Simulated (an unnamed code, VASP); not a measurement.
**C: VASP beside the unnamed code**

```
C
1.0
    -0.87249    1.02872    1.67821
     0.87249   -1.02872    1.67821
     0.87249    1.02872   -1.67821
C
1
Direct
  0.50000 0.00000 0.50000
```

Alike in both runs: task single point; functional PBE; k mesh 12 × 12 × 12; occupations gaussian, width 0.1 eV; collinear spin.

|  | VASP | unnamed code |
| --- | --- | --- |
| version | VASP 6.6.1 | unnamed code |
| potentials or method | VASP PAW PBE potentials, release 64 (C) | scalar-relativistic, plane waves, PAW |
| plane-wave cutoff (eV) | 600 | 420 |
| valence electrons in the cell | 4 | 4 |

|  | VASP | unnamed code | unnamed code less VASP |
| --- | --- | --- | --- |
| gap on the k mesh at the Fermi level (eV) | none | none | - |
| pressure (GPa) | 19.3 | 19.4 | +0.08 |
| traceless stress, the component that is largest in VASP (GPa) | 85.01 | 85.00 | -0.010 |
| net moment per atom (μB) | 0.00 | 0.00 | 0.000 |

A gap of «none» marks a metal or a gap that the smearing closes. With one functional, cell and mesh, what is left measures potentials, basis and numerics. The unnamed code's warnings: seeded moment not kept.

The k mesh is coarse, so the values compare programs but aren't converged.

Cost of the runs:

- unnamed code: 8.4 s of wall time on 1 thread of an Arm Neoverse N1, started by `dft run input.yaml --threads 1 --pin off --max-ram 2560MiB --backend cpu --events-out ev --progress --plain --runs-dir out`.

Each run was timed once on a host shared with other jobs, which can slow it. A time includes anything else that the run computed. The unnamed code was a development build.
